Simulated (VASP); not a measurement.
A run of VASP 6.6.1 is set up as follows.

INCAR

```
SYSTEM = Sr2Al3Ge
  PREC = Accurate
  ENCUT = 500
  EDIFF = 1E-6
  ISMEAR = -1
  SIGMA = 0.25
  LREAL = .False.
  LASPH = .True.
  NELM = 120
  ALGO = Normal
  ISIF = 2
  LWAVE = .False.
  LCHARG = .False.
  NBANDS = 30
  GGA_COMPAT = .False.
```

Contents of KPOINTS:

```
regular mesh
0
Gamma
  5 5 2
  0 0 0
```

The input POSCAR:

```
Sr2Al3Ge
1.0
    4.4198820000      0.0000000000      0.0000000000
   -2.2099410000      3.8277300937      0.0000000000
    0.0000000000      0.0000000000      9.6284860000
Sr Al Ge
2 3 1
Direct
    0.3333330000      0.6666670000      0.2516720000
    0.3333330000      0.6666670000      0.7483280000
    0.6666670000      0.3333330000      0.5000000000
    0.0000000000      0.0000000000      0.0000000000
    0.0000000000      0.0000000000      0.5000000000
    0.6666670000      0.3333330000      0.0000000000
```

Potentials or basis: VASP PAW LDA potentials, release 64 (Sr_sv, Al, Ge_d).

Launch:

```bash
$ cat potpaw_LDA.64/Sr_sv/POTCAR potpaw_LDA.64/Al/POTCAR potpaw_LDA.64/Ge_d/POTCAR > POTCAR
$ mpirun -np 1 vasp_std > vasp.out
```

Estimate the largest force.

0.076 eV/Å.

What does it give for the band gap on the k mesh?

Zero (an odd number of electrons rules out a gap without spin polarisation).

Stress tensor (GPa, compression positive):
```
-2.73  0.00  0.00
 0.00 -2.73  0.00
 0.00  0.00 -2.90
```

Caveat: so wide a smearing shifts energies and pressures.

Cost: the LDA single point behind this (6 atoms in its input) took 32 s (wall time) on one MPI rank of Intel Xeon 8481C. The host was shared with other jobs, which can slow a run.
